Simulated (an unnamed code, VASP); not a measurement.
## W in VASP and in the unnamed code

INCAR

```
SYSTEM = W
PREC = Accurate
ENCUT = 520
EDIFF = 1E-6
ISMEAR = -1
SIGMA = 0.08
LREAL = .False.
LASPH = .True.
NELM = 100
ALGO = Normal
ISIF = 2
LWAVE = .False.
LCHARG = .True.
LDIPOL = .True.
IDIPOL = 3
DIPOL = 0.5 0.5 0.500
GGA = PE
LELF = .True.
LVHAR = .True.
LVACPOTAV = .True.
NBANDS = 36
```

The input KPOINTS:

```
Automatic mesh
0
Gamma
  11 11 1
  0 0 0
```

File POSCAR:

```
W
1.0
    3.1834185696      0.0000000000      0.0000000000
    0.0000000000      3.1834185696      0.0000000000
    0.0000000000      0.0000000000     20.7751000000
W
4
Direct
    0.2500000000      0.2500000000      0.3850756951
    0.7500000000      0.7500000000      0.4616918981
    0.2500000000      0.2500000000      0.5383081015
    0.7500000000      0.7500000000      0.6149243049
```

Input for the unnamed code:

```yaml
crystal:
  lattice:
    - [3.1834185696, 0.0, 0.0]
    - [0.0, 3.1834185696, 0.0]
    - [0.0, 0.0, 20.7751]
  atoms:
    - { symbol: W, position: [0.25, 0.25, 0.3850756951] }
    - { symbol: W, position: [0.75, 0.75, 0.4616918981] }
    - { symbol: W, position: [0.25, 0.25, 0.5383081015] }
    - { symbol: W, position: [0.75, 0.75, 0.6149243049] }
kpoints:
  mp_grid: { grid: [11, 11, 1] }
scf:
  occupations: { method: fermi_dirac, width: 0.08 }
hamiltonian:
  xc: pbe
  pseudopotentials: { kind: all_electron, lapw: { basis_error: 0.001 } }
output:
  forces: true
  stress: true
  eigenvalues: true
  populations: true
  dos: { projected: true, de: 0.2, e_range: [-14, 8] }
efield:
  axis: 3
  amplitude: 0
  dipole_correction: true
```

Alike in both runs: task single point; functional PBE; k mesh 11 × 11 × 1; occupations fermi-dirac, width 0.08 eV; no spin polarisation.

```csv
,VASP,unnamed code
version,VASP 6.6.1,unnamed code
potentials or method,"VASP PAW PBE potentials, release 64 (W_sv), cutoff 520 eV","all-electron LAPW, scalar-relativistic"
```

|  | VASP | unnamed code | unnamed code less VASP |
| --- | --- | --- | --- |
| rms of the force components (eV/Å) | 1.078 | 1.080 | +0.0021 |

Atom by atom the forces differ by 0.010 eV/Å (rms over components). The unnamed code ran all-electron here, and VASP with PAW potentials.

Neither program's run includes spin-orbit coupling.

Time and hardware:

|  | VASP | unnamed code |
| --- | --- | --- |
| wall time | not given | 176 s |
| run on | 1 core | 1 thread |
| processor | Intel Xeon Platinum 8488C (Sapphire Rapids) | Intel Xeon 6975P-C (Granite Rapids) |
| launch command | `mpirun -np 1 vasp_std > vasp.out` | `dft run input.yaml --threads 1 --pin off --max-ram 3584MiB --backend cpu --events-out ev --progress --plain --runs-dir out` |

Each time is that of a single run on a shared host, so it is rough. A time includes anything else that the run computed. The unnamed code was a development build.
